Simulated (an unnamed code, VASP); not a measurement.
# One calculation of CsSiI3, two programs

Contents of INCAR:

```
SYSTEM = CsSiI3
  PREC = Accurate
  ENCUT = 520
  EDIFF = 1E-7
  ISMEAR = 0
  SIGMA = 0.05
  LREAL = .False.
  LASPH = .True.
  NELM = 100
  ALGO = Normal
  ISIF = 2
  LWAVE = .False.
  LCHARG = .False.
  GGA = CA
  NBANDS = 25
```

KPOINTS

```
Automatic mesh
0
Gamma
  6 6 6
  0 0 0
```

POSCAR

```
CsSiI3
1.0
    3.9921637198      2.3048767983      4.1682273669
   -3.9921637198      2.3048767983      4.1682273669
    0.0000000000     -4.6097535965      4.1682273669
Cs Si I
1 1 3
Direct
    0.0010120000      0.0010120000      0.0010120000
    0.4626670000      0.4626670000      0.4626670000
    0.5018760000      0.5018760000      0.0293840000
    0.5018760000      0.0293840000      0.5018760000
    0.0293840000      0.5018760000      0.5018760000
```

Input for the unnamed code:

```yaml
crystal:
  lattice:
    - [3.9921637198, 2.3048767983, 4.1682273669]
    - [-3.9921637198, 2.3048767983, 4.1682273669]
    - [0.0, -4.6097535965, 4.1682273669]
  atoms:
    - { symbol: Cs, position: [0.001012, 0.001012, 0.001012] }
    - { symbol: Si, position: [0.462667, 0.462667, 0.462667] }
    - { symbol: I, position: [0.501876, 0.501876, 0.029384] }
    - { symbol: I, position: [0.501876, 0.029384, 0.501876] }
    - { symbol: I, position: [0.029384, 0.501876, 0.501876] }
basis:
  ecutwfc: 420
kpoints:
  mp_grid: { grid: [6, 6, 6] }
hamiltonian:
  xc: lda
scf:
  occupations: { method: gaussian, width: 0.05 }
output:
  forces: true
  stress: true
  eigenvalues: true
```

Alike in both runs: task single point; functional LDA; k mesh 6 × 6 × 6; occupations gaussian, width 0.05 eV; no spin polarisation.

```csv
,VASP,unnamed code
version,VASP 6.6.1,unnamed code
potentials or method,"VASP PAW LDA potentials, release 64 (Cs_sv, Si, I), cutoff 520 eV","scalar-relativistic, plane waves, PAW"
valence electrons in the cell,34,64
```

|  | VASP | unnamed code | unnamed code less VASP |
| --- | --- | --- | --- |
| gap on the k mesh at the Fermi level (eV) | 1.25 | 1.25 | -0.004 |
| least direct gap on the mesh (eV) | 1.25 | 1.25 | -0.004 |
| pressure (GPa) | -1.0 | -1.1 | -0.01 |
| traceless stress, the component that is largest in VASP (GPa) | -1.30 | -1.28 | +0.014 |
| rms of the force components (eV/Å) | 0.185 | 0.185 | +0.0002 |

LDA's correlation is that of Perdew and Zunger in VASP and of Perdew and Wang (1992) in the unnamed code. Atom by atom the forces differ by 0.001 eV/Å (rms over components). VASP's potentials hold 34 valence electrons a cell and the unnamed code's 64, so a difference there can come from the potentials and not from the codes.

Neither program's run includes spin-orbit coupling.
